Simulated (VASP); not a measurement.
A run of VASP 6.6.1 is set up as follows.

The input INCAR:

```
ALGO = Normal
EDIFF = 1E-7
ENCUT = 520
GGA = PE
ISIF = 2
ISMEAR = 0
LASPH = T
LCHARG = T
LELF = T
LREAL = F
LVHAR = T
LWAVE = F
NBANDS = 16
NELM = 60
PREC = Accurate
SIGMA = 0.05
```

File KPOINTS:

```
k-points
0
Gamma
  12 12 12
```

File POSCAR:

```
MnS
1.0
    0.0000000000      2.5431237785      2.5431237785
    2.5431237785      0.0000000000      2.5431237785
    2.5431237785      2.5431237785      0.0000000000
Mn S
1 1
Direct
    0.0000000000      0.0000000000      0.0000000000
    0.5000000000      0.5000000000      0.5000000000
```

Potentials or basis: VASP PAW PBE potentials, release 64 (Mn_pv, S).

Command:

```sh
$ cat potpaw_PBE.64/Mn_pv/POTCAR potpaw_PBE.64/S/POTCAR > POTCAR
$ mpirun -np 1 vasp_std > vasp.out
```

**Question.** Predict the pressure.

**Answer.** -21.3 GPa.

**Question.** What does it give for the band gap on the k mesh?

**Answer.** Zero (an odd number of electrons rules out a gap without spin polarisation).

Caveat: the cell stands under tension; the run has no spin polarisation; semilocal functionals often make such compounds metallic where correlation or magnetic order opens a gap, which also shifts bond lengths. Spin polarisation is off, so any magnetic state and its effect on volume and gap are missing.

The PBE single point behind this (2 atoms in its input) needed 74 s of wall time on one MPI rank of virtual AMD Turin. The host was shared with other jobs, which can slow a run.
